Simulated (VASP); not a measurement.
A run of VASP 6.6.1 is set up as follows.

The input INCAR:

```
PREC = Accurate ; ENCUT = 600
EDIFF = 1E-7 ; ISMEAR = 0
SIGMA = 0.1 ; LREAL = False
LASPH = True ; NELM = 60
ALGO = Normal ; ISIF = 3
LWAVE = False ; LCHARG = False
GGA = PE ; IBRION = 2
NSW = 90 ; EDIFFG = -0.04
```

KPOINTS

```
regular mesh
0
Gamma
  4 4 6
```

The input POSCAR:

```
As3I
1.0
    4.9108450993      0.0000000000      0.0000000000
    0.0000000000      4.9108450993      0.0000000000
    0.0000000000      0.0000000000      3.7000376190
As I
3 1
Direct
    0.0000000000      0.5000000000      0.5000000000
    0.5000000000      0.0000000000      0.5000000000
    0.5000000000      0.5000000000      0.0000000000
    0.0000000000      0.0000000000      0.0000000000
```

Potentials or basis: VASP PAW PBE potentials, release 64 (As, I).

Launch:

```bash
$ cat potpaw_PBE.64/As/POTCAR potpaw_PBE.64/I/POTCAR > POTCAR
$ mpirun -np 1 vasp_std > vasp.out
```

(1) What does it give for the relaxed volume?

(2) Predict the relaxed cell.

(3) What does it give for the band gap on the k mesh?

Results:

(1) 22.44 Å³/atom.

(2) a = 4.977 Å, b = 4.977 Å, c = 3.624 Å, α = 90.00°, β = 90.00°, γ = 90.00°.

(3) zero (bands 11 and 12 overlap by 2.49 eV).

Caveat: spin-orbit coupling is left out, which moves the levels of the heavy elements.

The PBE cell relaxation behind this (4 atoms in its input) needed 81 s of wall time on one MPI rank of Intel Xeon Platinum 8488C (Sapphire Rapids). The host was shared with other jobs, which can slow a run.
